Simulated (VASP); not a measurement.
# Mo4Rh11 (a cell with a defect) in VASP: notebook

Runs on Mo4Rh11 (a cell with a defect). Level: LDA. Tasks: single point.

Everything below comes from runs of VASP 6.6.1. Logs are shortened: lines on timing, memory, paths and dates and some standing lists are left out, and cuts for length are marked.

### 1 The cell of the first run

The cell holds a defect, 15 atoms: a = 5.542 Å, b = 5.542 Å, c = 8.837 Å, α = 90.00°, β = 90.00°, γ = 60.00°.

### 2 Single point, LDA

INCAR reads:

```
SYSTEM = Mo4Rh11
PREC = Accurate ; ENCUT = 520
EDIFF = 1E-7 ; ISMEAR = 0
SIGMA = 0.1 ; LREAL = Auto
LASPH = .True. ; NELM = 80
ALGO = Normal ; ISIF = 2
LWAVE = .False. ; LCHARG = .False.
NBANDS = 124
```

KPOINTS reads:

```
regular mesh
0
Gamma
  3 3 2
  0 0 0
```

POSCAR reads:

```
Mo4Rh11
1.0
    2.7709730000      4.7994610000      0.0000000000
   -2.7709730000      4.7994610000      0.0000000000
    0.0000000000      0.0000000000      8.8370480000
Mo Rh
4 11
Direct
    0.3551314444      0.3244386156      0.1245160149
    0.6730881435      0.7017831181      0.3757843117
    0.2926056307      0.3284482751      0.6281335125
    0.6785665441      0.6407628556      0.8753037213
    0.8329280588      0.8228503713      0.1184847021
    0.1516432894      0.6811302241      0.3775301436
    0.3406690441      0.8193933045      0.1246047323
    0.1990318141      0.1632692859      0.3693525259
    0.8310656737      0.3206911590      0.1356703053
    0.8419095845      0.8126772535      0.6346071675
    0.1777174990      0.6591473073      0.8756454644
    0.3271001669      0.8441153092      0.6249127537
    0.1712424933      0.1677964113      0.8847743047
    0.6833001595      0.2644404305      0.4535026855
    0.6697163912      0.1714307710      0.8740666566
```

Potentials or basis: VASP PAW LDA potentials, release 64 (Mo_sv, Rh_pv).

The run is started by

```
$ cat potpaw_LDA.64/Mo_sv/POTCAR potpaw_LDA.64/Rh_pv/POTCAR > POTCAR
$ mpirun -np 1 vasp_std > vasp.out
```

OUTCAR:

```text
SYSTEM = Mo4Rh11
   PREC = Accurate
   ENCUT = 520
   EDIFF = 1E-7
   ISMEAR = 0
   LREAL = Auto
   LASPH = .True.
   NELM = 80
   ISIF = 2

 ion  position               nearest neighbor table
   1  0.355  0.324  0.125-   9 2.63   8 2.65  13 2.68  15 2.68   7 2.70   5 2.72  11 2.72   6 2.82
                             5 2.83   7 2.84   9 2.92  14 3.36
   2  0.673  0.702  0.376-  14 2.49   8 2.59   6 2.60   5 2.65  10 2.66   7 2.75  12 2.76   9 2.81
                             6 2.95   8 2.95  14 3.22
   3  0.293  0.328  0.628-  14 2.54  12 2.59  10 2.60   8 2.61  13 2.64  11 2.72   6 2.79  15 2.83
                            10 2.96  12 2.96
   4  0.679  0.641  0.875-  15 2.63  10 2.67  13 2.68   5 2.69  11 2.73   7 2.74   9 2.77  12 2.79
                            11 2.82  13 2.87  15 2.92
   5  0.833  0.823  0.118-   2 2.65   4 2.69  11 2.71   1 2.72  15 2.73   7 2.74   6 2.75   9 2.76
                             9 2.79   7 2.80   1 2.83
   6  0.152  0.681  0.378-   2 2.60  10 2.72  12 2.72   7 2.74   8 2.75   5 2.75  14 2.77   3 2.79
                             8 2.81   1 2.82   2 2.95  14 3.04
   7  0.341  0.819  0.125-  11 2.69  13 2.70   1 2.70   8 2.73   6 2.74   4 2.74   5 2.74   9 2.74
                             2 2.75   9 2.80   5 2.80   1 2.84
   8  0.199  0.163  0.369-   2 2.59   3 2.61   1 2.65   9 2.72   7 2.73  14 2.73  12 2.73   6 2.75
                             6 2.81   2 2.95  14 3.09
   9  0.831  0.321  0.136-   1 2.63   8 2.72   7 2.74  15 2.75  13 2.76   5 2.76   4 2.77   5 2.79
                             7 2.80   2 2.81   1 2.92  14 2.99
  10  0.842  0.813  0.635-   3 2.60   2 2.66   4 2.67  11 2.67   6 2.72  14 2.72  15 2.73  12 2.77
                            12 2.78   3 2.96
  11  0.178  0.659  0.876-  10 2.67   7 2.69   5 2.71  15 2.71   3 2.72   1 2.72   4 2.73  12 2.74
                            13 2.74  13 2.80   4 2.82  15 2.83
  12  0.327  0.844  0.625-   3 2.59   6 2.72   8 2.73  11 2.74   2 2.76  10 2.77  13 2.77  10 2.78
                             4 2.79   3 2.96  14 3.19
  13  0.171  0.168  0.885-   3 2.64   1 2.68   4 2.68   7 2.70  11 2.74   9 2.76  15 2.77  12 2.77
                            15 2.77  11 2.80   4 2.87
  14  0.683  0.264  0.454-   2 2.49   3 2.54  10 2.72   8 2.73   6 2.77   9 2.99   6 3.04   8 3.09
                            12 3.19   2 3.22   1 3.36
  15  0.670  0.171  0.874-   4 2.63   1 2.68  11 2.71  10 2.73   5 2.73   9 2.75  13 2.77  13 2.77
                            11 2.83   3 2.83   4 2.92

  LATTYP: Found a hexagonal cell.
 ALAT       =     5.5419416505
 C/A-ratio  =     1.5945761535

  Lattice vectors:

 A1 = (   2.7709730000,  -4.7994610000,   0.0000000000)
 A2 = (   2.7709730000,   4.7994610000,   0.0000000000)
 A3 = (   0.0000000000,   0.0000000000,   8.8370480000)

Analysis of symmetry for initial positions (statically):
=====================================================================
 Subroutine PRICEL returns:
 Original cell was already a primitive cell.

 Routine SETGRP: Setting up the symmetry group for a
 hexagonal supercell.

 Subroutine GETGRP returns: Found  1 space group operations
 (whereof  1 operations were pure point group operations)
 out of a pool of 24 trial point group operations.

The static configuration has the point symmetry C_1 .

Analysis of symmetry for dynamics (positions and initial velocities):
=====================================================================
 Subroutine PRICEL returns:
 Original cell was already a primitive cell.

 Routine SETGRP: Setting up the symmetry group for a
 hexagonal supercell.

 Subroutine GETGRP returns: Found  1 space group operations
 (whereof  1 operations were pure point group operations)
 out of a pool of 24 trial point group operations.

The dynamic configuration has the point symmetry C_1 .

 Subroutine INISYM returns: Found  1 space group operations
 (whereof  1 operations are pure point group operations),
 and found     1 'primitive' translations

----------------------------------------------------------------------------------------

                                     Primitive cell

  volume of cell :     235.0509

  direct lattice vectors                    reciprocal lattice vectors
[... 55 lines left out ...]
     0.000000000  0.000000000  0.056579980     0.000000000  0.000000000  0.500000000

  Length of vectors
     0.069452189  0.069452189  0.056579980

  Shift w.r.t. Gamma in fractional coordinates (k-lattice)
     0.000000000  0.000000000  0.000000000

 Subroutine IBZKPT returns following result:
 ===========================================

 Found     10 irreducible k-points:

 Following reciprocal coordinates:
            Coordinates               Weight
  0.000000  0.000000  0.000000      1.000000
  0.333333 -0.000000  0.000000      2.000000
  0.333333  0.333333  0.000000      2.000000
 -0.000000  0.333333  0.000000      2.000000
 -0.333333  0.333333  0.000000      2.000000
  0.000000  0.000000  0.500000      1.000000
  0.333333 -0.000000  0.500000      2.000000
  0.333333  0.333333  0.500000      2.000000
 -0.000000  0.333333  0.500000      2.000000
 -0.333333  0.333333  0.500000      2.000000
   k-points           NKPTS =     10   k-points in BZ     NKDIM =     10   number of bands    NBANDS=    124
   number of dos      NEDOS =    301   number of ions     NIONS =     15
   total plane-waves  NPLWV = 123480
   dimension x,y,z NGX =    42 NGY =   42 NGZ =   70
   dimension x,y,z NGXF=    84 NGYF=   84 NGZF=  140
   ions per type =               4  11
   NGX,Y,Z   is equivalent  to a cutoff of  12.60, 12.60, 13.17 a.u.
   NGXF,Y,Z  is equivalent  to a cutoff of  25.20, 25.20, 26.34 a.u.
 SYSTEM =  Mo4Rh11
   PREC   = accura    normal or accurate (medium, high low for compatibility)
   ISTART =      0    job   : 0-new  1-cont  2-samecut
   ICHARG =      2    charge: 1-file 2-atom 10-const
   ISPIN  =      1    spin polarized calculation?
   LNONCOLLINEAR =      F non collinear calculations
   LSORBIT =      F    spin-orbit coupling
   LASPH  =      T    aspherical Exc in radial PAW
   ENCUT  =  520.0 eV  38.22 Ry    6.18 a.u.  10.30 10.30 16.43*2*pi/ulx,y,z
   NELM   =     80;   NELMIN=  2; NELMDL= -5     # of ELM steps
   EDIFF  = 0.1E-06   stopping-criterion for ELM
   LREAL  =      T    real-space projection
   EDIFFG = 0.1E-05   stopping-criterion for IOM
   NSW    =      0    number of steps for IOM
   IBRION =     -1    ionic relax: 0-MD 1-quasi-New 2-CG
   NFREE  =      0    steps in history (QN), initial steepest desc. (CG)
   ISIF   =      2    stress and relaxation
   ISYM   =      2    0-nonsym 1-usesym 2-fastsym
   POTIM  = 0.5000    time-step for ionic-motion
   TEBEG  =    0.0;   TEEND  =   0.0 temperature during run
   PSTRESS=    0.0 pullay stress
   NELECT =     221.0000    total number of electrons
   NUPDOWN=      -1.0000    fix difference up-down
   EMIN   =  10.00;   EMAX   =-10.00  energy-range for DOS
   EFERMI =   0.00;   METHOD = LEGACY
   ISMEAR =     0;   SIGMA  =   0.10  broadening in eV -4-tet -1-fermi 0-gaus
   EFERMI_NEDOS =   21; number of points for ismear=-14 and -15
   IALGO  =     38    algorithm
   IMIX   =      4    mixing-type and parameters
     AMIX     =   0.40;   BMIX     =  1.00
     AMIX_MAG =   1.60;   BMIX_MAG =  1.00
  volume/ion in A,a.u.               =      15.67       105.75
  Fermi-wavevector in a.u.,A,eV,Ry     =   1.603805  3.030752 34.996782  2.572191
  Thomas-Fermi vector in A             =   2.700410
   LORBIT       =      0    0 simple, 1 ext, 2 COOP (PROOUT), +10 PAW based schemes
   GGA     = CA    functional components
   LHFCALC =     F    Hartree Fock is set to
   AEXX    =    0.0000 exact exchange contribution
   IVDW    =     0    specifies the selected vdW correction
   LEPSILON=     F    determine dielectric tensor
   LRPA    =     F    only Hartree local field effects (RPA)
 non-spin polarized calculation
 Gauss-broadening in eV      SIGMA  =   0.10
  energy-cutoff  :      520.00
  volume of cell :      235.05
 maximum number of plane-waves:      6375
 NGX is ok and might be reduce to    42
   NGX = 21   NGY = 21   NGZ = 33

 number of electron     221.0000006 magnetization

 Free energy of the ion-electron system (eV)
  ---------------------------------------------------
  ext. energy  EPLUGINS =         0.00000000
  ---------------------------------------------------
  free energy    TOTEN  =      -143.35316651 eV

  energy without entropy =     -143.30357461  energy(sigma->0) =     -143.32837056

 E-fermi :  10.3891     XC(G=0): -13.4831

 val. band max:       10.3180202600   @ k =   0.3333   0.3333   0.5000
 cond. band min:      10.4025227438   @ k =   0.0000   0.0000   0.5000
 fundamental gap:      0.0845024838
 Fermi energy:        10.3891443893

 k-point     1 :       0.0000    0.0000    0.0000
  band No.  band energies     occupation
      1     -50.8846      2.00000
      2     -50.8227      2.00000
      3     -50.7708      2.00000
      4     -50.7547      2.00000
      5     -36.2132      2.00000
      6     -36.1893      2.00000
[... 1239 lines left out ...]
    121      11.3627      0.00000
    122      11.4298      0.00000
 [bands above 122 left out]

------------------------ aborting loop because EDIFF is reached ----------------------------------------

  FORCE on cell =-STRESS in cart. coord.  units (eV):
  Direction    XX          YY          ZZ          XY          YZ          ZX
  --------------------------------------------------------------------------------------
  -------------------------------------------------------------------------------------
  Total      -30.8097648    -30.0906648    -33.7797255      0.5737505     -1.2893487     -0.1185147
  in kB     -210.0085586   -205.1069584   -230.2526979      3.9108546     -8.7885861     -0.8078313
  external PRESSURE =    -215.1227383 kB  Pullay stress =       0.0000000 kB

 VOLUME and BASIS-vectors are now :
 -----------------------------------------------------------------------------
  energy-cutoff  :      520.00
  volume of cell :      235.05
      direct lattice vectors                 reciprocal lattice vectors
     2.770973000  4.799461000  0.000000000     0.180442032  0.104178365  0.000000000
    -2.770973000  4.799461000  0.000000000    -0.180442032  0.104178365  0.000000000
     0.000000000  0.000000000  8.837048000     0.000000000  0.000000000  0.113159960

 POSITION                                       TOTAL-FORCE (eV/Angst)
 -----------------------------------------------------------------------------------
      0.08505      3.26157      1.10035        -0.055971      0.028308      0.100295
     -0.07951      6.59864      3.32082         0.097214     -0.130255      0.021497
     -0.09932      2.98072      5.55085         0.039615      0.179637      0.200579
      0.10475      6.33207      7.73510         0.005173      0.056831     -0.035875
      0.02792      7.94684      1.04705         0.036142      0.008443      0.099818
     -1.46719      3.99686      3.33625        -0.091372      0.116631      0.091403
     -1.32653      5.56767      1.10114        -0.000796      0.026869      0.072077
      0.09910      1.73885      3.26399        -0.045088      0.105881      0.137146
      1.41423      5.52781      1.19893         0.050058      0.003333      0.155622
      0.08100      7.94113      5.60805        -0.118151      0.256012      0.062772
     -1.33403      4.01650      7.73812        -0.033082      0.040139      0.030660
     -1.43263      5.62120      5.52238        -0.003651      0.046977      0.053850
      0.00955      1.62720      7.81879        -0.015312     -0.001861      0.060224
      1.16065      4.54864      4.00762         0.177638     -0.742132     -1.216995
      1.38074      4.03705      7.72417        -0.042416      0.005187      0.166929
 -----------------------------------------------------------------------------------
    total drift:                                0.001510      0.000549     -0.000656

  FREE ENERGIE OF THE ION-ELECTRON SYSTEM (eV)
  ---------------------------------------------------
  free  energy   TOTEN  =      -143.3531665143 eV

  energy  without entropy=     -143.3035746058  energy(sigma->0) =     -143.32837056
```

Run time: 16 min. Hardware: 1 thread of Intel Xeon Platinum 8259CL at 2.50GHz (Skylake/Cascade Lake), shared host; peak memory 0.39 GiB.

What came out:

| Quantity | Value |
| --- | --- |
| Free energy | -143.3532 eV |
| Pressure | -21.5 GPa |
| Largest force | 1.436 eV/Å |
| Band gap on the k mesh | zero (an odd number of electrons rules out a gap without spin polarisation) |

Forces in eV/Å, atoms in the order of the input:
```
Mo  -0.056  0.028  0.100
Mo   0.097 -0.130  0.021
Mo   0.040  0.180  0.201
Mo   0.005  0.057 -0.036
Rh   0.036  0.008  0.100
Rh  -0.091  0.117  0.091
Rh  -0.001  0.027  0.072
Rh  -0.045  0.106  0.137
Rh   0.050  0.003  0.156
Rh  -0.118  0.256  0.063
Rh  -0.033  0.040  0.031
Rh  -0.004  0.047  0.054
Rh  -0.015 -0.002  0.060
Rh   0.178 -0.742 -1.217
Rh  -0.042  0.005  0.167
```

Caveat: the k points lie up to 0.44 Å⁻¹ apart, too coarse for converged energies and pressures of a metal.

### 3 Single point, LDA

INCAR reads:

```
PREC = Accurate
ENCUT = 520
EDIFF = 1E-6
ISMEAR = 0
SIGMA = 0.1
LREAL = Auto
LASPH = True
NELM = 60
ALGO = Normal
ISIF = 2
LWAVE = False
LCHARG = False
GGA = CA
NBANDS = 124
```

KPOINTS reads:

```
Automatic mesh
0
Gamma
  3 3 2
```

POSCAR reads:

```
Mo4Rh11
1.0
    2.7709730000      4.7994610000      0.0000000000
   -2.7709730000      4.7994610000      0.0000000000
    0.0000000000      0.0000000000      8.8370480000
Mo Rh
4 11
Direct
    0.3491176207      0.3282711527      0.1273730775
    0.6726488579      0.6782461697      0.3746729677
    0.3089553074      0.3293636622      0.6270476295
    0.6762893693      0.6461970516      0.8726582678
    0.8329207521      0.8241722006      0.1223811390
    0.1557316625      0.6794231601      0.3805477802
    0.3405730041      0.8194805936      0.1251420158
    0.1842801427      0.1684275884      0.3726513650
    0.8346831313      0.3226489108      0.1314721839
    0.8391799121      0.8264194125      0.6313831270
    0.1726424995      0.6623545970      0.8731619428
    0.3243791461      0.8469205061      0.6259521279
    0.1688837240      0.1686664718      0.8831640385
    0.6701260589      0.2191873453      0.4126952801
    0.6667019233      0.1749421696      0.8758971322
```

Potentials or basis: VASP PAW LDA potentials, release 64 (Mo_sv, Rh_pv).

The run is started by

```
$ cat potpaw_LDA.64/Mo_sv/POTCAR potpaw_LDA.64/Rh_pv/POTCAR > POTCAR
$ mpirun -np 1 vasp_std > vasp.out
```

It took 13 min on 1 thread of Intel Xeon Platinum 8259CL at 2.50GHz (Skylake/Cascade Lake), shared host; peak memory 0.39 GiB.

Results (log left out):

```
Free energy            : -144.0599 eV
Pressure               : -23.0 GPa
Largest force          : 1.025 eV/Å
Band gap on the k mesh : zero (an odd number of electrons rules out a gap without spin polarisation)
```

Forces on the atoms (eV/Å):
```
Mo  -0.065  0.021  0.105
Mo   0.146 -0.229  0.031
Mo   0.103  0.246  0.072
Mo  -0.049  0.076  0.005
Rh  -0.010  0.063  0.134
Rh   0.041  0.089  0.105
Rh  -0.010  0.048  0.083
Rh  -0.146 -0.091  0.120
Rh   0.009  0.113 -0.027
Rh  -0.132  0.170 -0.002
Rh  -0.058  0.028  0.010
Rh  -0.031  0.025  0.079
Rh  -0.010  0.003  0.009
Rh   0.235 -0.607 -0.792
Rh  -0.024  0.045  0.069
```

Stress tensor (GPa, compression positive):
```
-22.31   0.24   0.01
  0.24 -21.76  -0.52
  0.01  -0.52 -24.78
```

Levels at points of the mesh, in eV from the Fermi level:
| k point | band 109 | band 110 | band 111 | band 112 | band 113 | band 114 |
| --- | --- | --- | --- | --- | --- | --- |
| (0.00, 0.00, 0.00) | 0.40 | 0.49 | 0.55 | 0.62 | 0.72 | 0.78 |
| (0.00, 0.00, 0.50) | 0.36 | 0.46 | 0.51 | 0.66 | 0.90 | 0.97 |

Caveat: the k points lie up to 0.44 Å⁻¹ apart, too coarse for converged energies and pressures of a metal.
